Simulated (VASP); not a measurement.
# CsPbBr3 (Pm-3m) in VASP: further runs

The runs below take CsPbBr3 through single point, with PBE.

Everything below comes from runs of VASP 6.6.1. Logs are shortened: lines on timing, memory, paths and dates and some standing lists are left out, and cuts for length are marked.

## Step 1: The cell of the first run

Symmetry: Pm-3m, No. 221, cubic system. Conventional cell: a = 5.752 Å, b = 5.752 Å, c = 5.752 Å, α = 90.00°, β = 90.00°, γ = 90.00°. Within 5.3 Å of Cs (site symmetry m-3m) lie 12 Br at 4.07 Å and 8 Pb at 4.98 Å. Pb (site symmetry m-3m) has 6 Br at 2.88 Å within 3.8 Å. Br (site symmetry 4/mmm) has 2 Pb at 2.88 Å within 3.8 Å.

## Step 2: Single point, PBE (38.07 Å³/atom)

INCAR reads:

```
SYSTEM = CsPbBr3
ALGO = Normal
EDIFF = 1E-7
ENCUT = 520
GGA = PE
ISIF = 2
ISMEAR = 0
LASPH = .TRUE.
LCHARG = .FALSE.
LREAL = .FALSE.
LWAVE = .FALSE.
NBANDS = 30
NELM = 60
PREC = Accurate
SIGMA = 0.02
```

KPOINTS reads:

```
k-points
0
G
  6 6 6
  0 0 0
```

POSCAR reads:

```
CsPbBr3
1.0
    5.7523099368      0.0000000000      0.0000000000
    0.0000000000      5.7523099368      0.0000000000
    0.0000000000      0.0000000000      5.7523099368
Cs Pb Br
1 1 3
Direct
    0.0000000000      0.0000000000      0.0000000000
    0.5000000000      0.5000000000      0.5000000000
    0.0000000000      0.5000000000      0.5000000000
    0.5000000000      0.0000000000      0.5000000000
    0.5000000000      0.5000000000      0.0000000000
```

Potentials or basis: VASP PAW PBE potentials, release 64 (Cs_sv, Pb_d, Br).

Started as:

```sh
$ cat potpaw_PBE.64/Cs_sv/POTCAR potpaw_PBE.64/Pb_d/POTCAR potpaw_PBE.64/Br/POTCAR > POTCAR
$ mpirun -np 1 vasp_std > vasp.out
```

OUTCAR:

```text
SYSTEM = CsPbBr3
   EDIFF = 1E-7
   ENCUT = 520
   GGA = PE
   ISIF = 2
   ISMEAR = 0
   LASPH = .TRUE.
   LREAL = .FALSE.
   NELM = 60
   PREC = Accurate

 ion  position               nearest neighbor table
   1  0.000  0.000  0.000-
   2  0.500  0.500  0.500-   3 2.88   4 2.88   5 2.88   5 2.88   4 2.88   3 2.88
   3  0.000  0.500  0.500-   2 2.88   2 2.88
   4  0.500  0.000  0.500-   2 2.88   2 2.88
   5  0.500  0.500  0.000-   2 2.88   2 2.88

  LATTYP: Found a simple cubic cell.
 ALAT       =     5.7523099368

  Lattice vectors:

 A1 = (   5.7523099368,   0.0000000000,   0.0000000000)
 A2 = (   0.0000000000,   5.7523099368,   0.0000000000)
 A3 = (   0.0000000000,   0.0000000000,   5.7523099368)

Analysis of symmetry for initial positions (statically):
=====================================================================
 Subroutine PRICEL returns:
 Original cell was already a primitive cell.

 Routine SETGRP: Setting up the symmetry group for a
 simple cubic supercell.

 Subroutine GETGRP returns: Found 48 space group operations
 (whereof 48 operations were pure point group operations)
 out of a pool of 48 trial point group operations.

The static configuration has the point symmetry O_h .

Analysis of symmetry for dynamics (positions and initial velocities):
=====================================================================
 Subroutine PRICEL returns:
 Original cell was already a primitive cell.

 Routine SETGRP: Setting up the symmetry group for a
 simple cubic supercell.

 Subroutine GETGRP returns: Found 48 space group operations
 (whereof 48 operations were pure point group operations)
 out of a pool of 48 trial point group operations.

The dynamic configuration has the point symmetry O_h .

 Subroutine INISYM returns: Found 48 space group operations
 (whereof 48 operations are pure point group operations),
 and found     1 'primitive' translations

----------------------------------------------------------------------------------------

                                     Primitive cell

  volume of cell :     190.3386

  direct lattice vectors                    reciprocal lattice vectors
     5.752309937  0.000000000  0.000000000     0.173843206  0.000000000  0.000000000
     0.000000000  5.752309937  0.000000000     0.000000000  0.173843206  0.000000000
[... 86 lines left out ...]
   EDIFF  = 0.1E-06   stopping-criterion for ELM
   LREAL  =      F    real-space projection
   EDIFFG = 0.1E-05   stopping-criterion for IOM
   NSW    =      0    number of steps for IOM
   IBRION =     -1    ionic relax: 0-MD 1-quasi-New 2-CG
   NFREE  =      0    steps in history (QN), initial steepest desc. (CG)
   ISIF   =      2    stress and relaxation
   ISYM   =      2    0-nonsym 1-usesym 2-fastsym
   POTIM  = 0.5000    time-step for ionic-motion
   TEBEG  =    0.0;   TEEND  =   0.0 temperature during run
   PSTRESS=    0.0 pullay stress
   NELECT =      44.0000    total number of electrons
   NUPDOWN=      -1.0000    fix difference up-down
   EMIN   =  10.00;   EMAX   =-10.00  energy-range for DOS
   EFERMI =   0.00;   METHOD = LEGACY
   ISMEAR =     0;   SIGMA  =   0.02  broadening in eV -4-tet -1-fermi 0-gaus
   EFERMI_NEDOS =   21; number of points for ismear=-14 and -15
   IALGO  =     38    algorithm
   IMIX   =      4    mixing-type and parameters
     AMIX     =   0.40;   BMIX     =  1.00
     AMIX_MAG =   1.60;   BMIX_MAG =  1.00
  volume/ion in A,a.u.               =      38.07       256.89
  Fermi-wavevector in a.u.,A,eV,Ry     =   1.004732  1.898668 13.734888  1.009486
  Thomas-Fermi vector in A             =   2.137366
   LORBIT       =      0    0 simple, 1 ext, 2 COOP (PROOUT), +10 PAW based schemes
   GGA     = PE    functional components
   LHFCALC =     F    Hartree Fock is set to
   AEXX    =    0.0000 exact exchange contribution
   IVDW    =     0    specifies the selected vdW correction
   LEPSILON=     F    determine dielectric tensor
   LRPA    =     F    only Hartree local field effects (RPA)
 non-spin polarized calculation
 Gauss-broadening in eV      SIGMA  =   0.02
  energy-cutoff  :      520.00
  volume of cell :      190.34
 maximum number of plane-waves:      5152
 NGX is ok and might be reduce to    48

 number of electron      44.0000010 magnetization

 Free energy of the ion-electron system (eV)
  ---------------------------------------------------
  ext. energy  EPLUGINS =         0.00000000
  ---------------------------------------------------
  free energy    TOTEN  =       -15.66527150 eV

  energy without entropy =      -15.66527150  energy(sigma->0) =      -15.66527150

 E-fermi :   2.2413     XC(G=0):  -7.8984

 val. band max:        2.0833897380   @ k =   0.5000   0.5000   0.5000
 cond. band min:       3.3420138766   @ k =   0.5000   0.5000   0.5000
 fundamental gap:      1.2586241386
 Fermi energy:         2.2412560886

 k-point     1 :       0.0000    0.0000    0.0000
  band No.  band energies     occupation
      1     -19.7318      2.00000
      2     -15.1133      2.00000
      3     -15.1133      2.00000
      4     -14.8803      2.00000
      5     -14.8803      2.00000
      6     -14.8803      2.00000
[... 649 lines left out ...]
     29       6.9047      0.00000
     30       8.1525      0.00000

------------------------ aborting loop because EDIFF is reached ----------------------------------------

  FORCE on cell =-STRESS in cart. coord.  units (eV):
  Direction    XX          YY          ZZ          XY          YZ          ZX
  --------------------------------------------------------------------------------------
  -------------------------------------------------------------------------------------
  Total        3.7973882      3.7973882      3.7973882     -0.0000000      0.0000000      0.0000000
  in kB       31.9645612     31.9645612     31.9645612     -0.0000000      0.0000000      0.0000000
  external PRESSURE =      31.9645612 kB  Pullay stress =       0.0000000 kB

 VOLUME and BASIS-vectors are now :
 -----------------------------------------------------------------------------
  energy-cutoff  :      520.00
  volume of cell :      190.34
      direct lattice vectors                 reciprocal lattice vectors
     5.752309937  0.000000000  0.000000000     0.173843206  0.000000000  0.000000000
     0.000000000  5.752309937  0.000000000     0.000000000  0.173843206  0.000000000
     0.000000000  0.000000000  5.752309937     0.000000000  0.000000000  0.173843206

 POSITION                                       TOTAL-FORCE (eV/Angst)
 -----------------------------------------------------------------------------------
      0.00000      0.00000      0.00000         0.000000      0.000000      0.000000
      2.87615      2.87615      2.87615         0.000000      0.000000      0.000000
      0.00000      2.87615      2.87615         0.000000      0.000000      0.000000
      2.87615      0.00000      2.87615         0.000000      0.000000      0.000000
      2.87615      2.87615      0.00000         0.000000      0.000000      0.000000
 -----------------------------------------------------------------------------------
    total drift:                                0.000000     -0.000000     -0.000000

  FREE ENERGIE OF THE ION-ELECTRON SYSTEM (eV)
  ---------------------------------------------------
  free  energy   TOTEN  =       -15.6652715049 eV

  energy  without entropy=      -15.6652715049  energy(sigma->0) =      -15.66527150
```

OSZICAR:

```text
N       E                     dE             d eps       ncg     rms          rms(c)
DAV:   1     0.397904233660E+03    0.39790E+03   -0.18915E+04  1200   0.132E+03
DAV:   2     0.323356391111E+02   -0.36557E+03   -0.34861E+03  1368   0.305E+02
DAV:   3    -0.142745658924E+02   -0.46610E+02   -0.46149E+02  1522   0.117E+02
DAV:   4    -0.160800150482E+02   -0.18054E+01   -0.17986E+01  1508   0.288E+01
DAV:   5    -0.161406959612E+02   -0.60681E-01   -0.60665E-01  1520   0.467E+00    0.486E+00
DAV:   6    -0.156903496674E+02    0.45035E+00   -0.73180E-01  1782   0.864E+00    0.288E+00
DAV:   7    -0.156571410151E+02    0.33209E-01   -0.45389E-01  1834   0.387E+00    0.102E+00
DAV:   8    -0.156647937543E+02   -0.76527E-02   -0.56735E-02  1628   0.201E+00    0.199E-01
DAV:   9    -0.156649578038E+02   -0.16405E-03   -0.73284E-03  1784   0.737E-01    0.111E-01
DAV:  10    -0.156651961847E+02   -0.23838E-03   -0.78048E-04  1428   0.153E-01    0.447E-02
DAV:  11    -0.156652691736E+02   -0.72989E-04   -0.21784E-04  1584   0.129E-01    0.150E-02
DAV:  12    -0.156652733224E+02   -0.41488E-05   -0.30061E-05  1774   0.403E-02    0.143E-02
DAV:  13    -0.156652712406E+02    0.20818E-05   -0.65503E-06  1760   0.208E-02    0.425E-03
DAV:  14    -0.156652714780E+02   -0.23739E-06   -0.12620E-06  1726   0.781E-03    0.146E-03
DAV:  15    -0.156652715049E+02   -0.26871E-07   -0.63389E-08   988   0.216E-03
   1 F= -.15665272E+02 E0= -.15665272E+02  d E =-.456581E-31
```

stdout:

```text
POSCAR found type information on POSCAR CsPbBr
 POSCAR found :  3 types and       5 ions
 scaLAPACK will be used
 LDA part: xc-table for (Slater+PW92), standard interpolation
 POSCAR, INCAR and KPOINTS ok, starting setup
 FFT: planning ... GRIDC
 FFT: planning ... GRID_SOFT
 FFT: planning ... GRID
 WAVECAR not read
 entering main loop
```

Wall time 83 s (1 thread of Intel Xeon 8481C, shared host); peak memory 0.39 GiB.

What came out:

* Free energy: -15.6653 eV
* Pressure: 3.2 GPa
* Band gap on the k mesh: 1.26 eV

Caveat: the cell stands under pressure; spin-orbit coupling is left out, which moves the levels of the heavy elements.

## Step 3: Single point, PBE (39.37 Å³/atom)

This run uses another cell than the first one, of 39.37 Å³/atom.

INCAR reads:

```
ALGO = Normal
EDIFF = 1E-7
ENCUT = 520
GGA = PE
ISIF = 2
ISMEAR = 0
LASPH = True
LCHARG = False
LREAL = False
LWAVE = False
NBANDS = 30
NELM = 80
PREC = Accurate
SIGMA = 0.02
```

KPOINTS reads:

```
k-points
0
Gamma
  6 6 6
```

POSCAR: that of step 2 with these lines changed.

```diff
@@ -2,5 +2,5 @@
 1.0
-    5.7523099368      0.0000000000      0.0000000000
-    0.0000000000      5.7523099368      0.0000000000
-    0.0000000000      0.0000000000      5.7523099368
+    5.8169480429      0.0000000000      0.0000000000
+    0.0000000000      5.8169480429      0.0000000000
+    0.0000000000      0.0000000000      5.8169480429
 Cs Pb Br
```

Potentials or basis: VASP PAW PBE potentials, release 64 (Cs_sv, Pb_d, Br).

Started as:

```sh
$ cat potpaw_PBE.64/Cs_sv/POTCAR potpaw_PBE.64/Pb_d/POTCAR potpaw_PBE.64/Br/POTCAR > POTCAR
$ mpirun -np 1 vasp_std > vasp.out
```

Wall time 86 s (1 thread of Intel Xeon 8481C, shared host); peak memory 0.39 GiB.

Results (log left out):

```
Free energy            : -15.7743 eV
Pressure               : 2.2 GPa
Band gap on the k mesh : 1.42 eV
```

Levels at points of the mesh, in eV from the valence-band top:
```
           k point  band 18  band 19  band 20  band 21  band 22  band 23  band 24  band 25  band 26  band 27
(0.00, 0.00, 0.00)    -2.39    -2.39    -2.26    -2.26    -2.26     2.85     3.88     3.88     4.65     4.65
(0.50, 0.00, 0.00)    -2.54    -2.53    -2.38    -2.38    -1.55     2.51     4.31     4.93     4.95     5.21
(0.50, 0.50, 0.00)    -2.63    -2.63    -2.47    -1.89    -0.76     2.00     2.00     4.83     5.01     5.46
(0.50, 0.50, 0.50)    -2.46    -1.88    -1.88    -1.88     0.00     1.42     1.42     1.42     4.34     5.01
```

Caveat: spin-orbit coupling is left out, which moves the levels of the heavy elements.

## Step 4: Single point, PBE (40.66 Å³/atom)

This run uses another cell than the first one, of 40.66 Å³/atom.

INCAR reads:

```
SYSTEM = CsPbBr3
ALGO = Normal
EDIFF = 1E-6
ENCUT = 520
GGA = PE
ISIF = 2
ISMEAR = 0
LASPH = .TRUE.
LCHARG = .TRUE.
LELF = .TRUE.
LREAL = .FALSE.
LVHAR = .TRUE.
LWAVE = .FALSE.
NBANDS = 30
NELM = 100
PREC = Accurate
SIGMA = 0.02
```

KPOINTS reads:

```
k-points
0
G
  6 6 6
  0 0 0
```

POSCAR: that of step 3 with these lines changed.

```diff
@@ -2,5 +2,5 @@
 1.0
-    5.8169480429      0.0000000000      0.0000000000
-    0.0000000000      5.8169480429      0.0000000000
-    0.0000000000      0.0000000000      5.8169480429
+    5.8801806930      0.0000000000      0.0000000000
+    0.0000000000      5.8801806930      0.0000000000
+    0.0000000000      0.0000000000      5.8801806930
 Cs Pb Br
```

Started as:

```sh
$ cat potpaw_PBE.64/Cs_sv/POTCAR potpaw_PBE.64/Pb_d/POTCAR potpaw_PBE.64/Br/POTCAR > POTCAR
$ mpirun -np 1 vasp_std > vasp.out
```

Run time: 86 s. Hardware: 1 thread of Intel Xeon 8481C, shared host; peak memory 0.39 GiB.

It converged, with:

```
Free energy            : -15.8453 eV
Pressure               : 1.3 GPa
Band gap on the k mesh : 1.56 eV
```

Levels at points of the mesh, in eV from the valence-band top:
```csv
k point,band 19,band 20,band 21,band 22,band 23,band 24,band 25,band 26
"(0.00, 0.00, 0.00)",-2.15,-2.03,-2.03,-2.03,3.01,4.11,4.11,4.87
"(0.50, 0.00, 0.00)",-2.28,-2.14,-2.14,-1.43,2.59,4.45,5.07,5.12
"(0.50, 0.50, 0.00)",-2.37,-2.26,-1.68,-0.70,2.10,2.10,4.88,5.17
"(0.50, 0.50, 0.50)",-1.67,-1.67,-1.67,0.00,1.56,1.56,1.56,4.51
```

Caveat: spin-orbit coupling is left out, which moves the levels of the heavy elements.

(Part 1 of 2 ends here.)
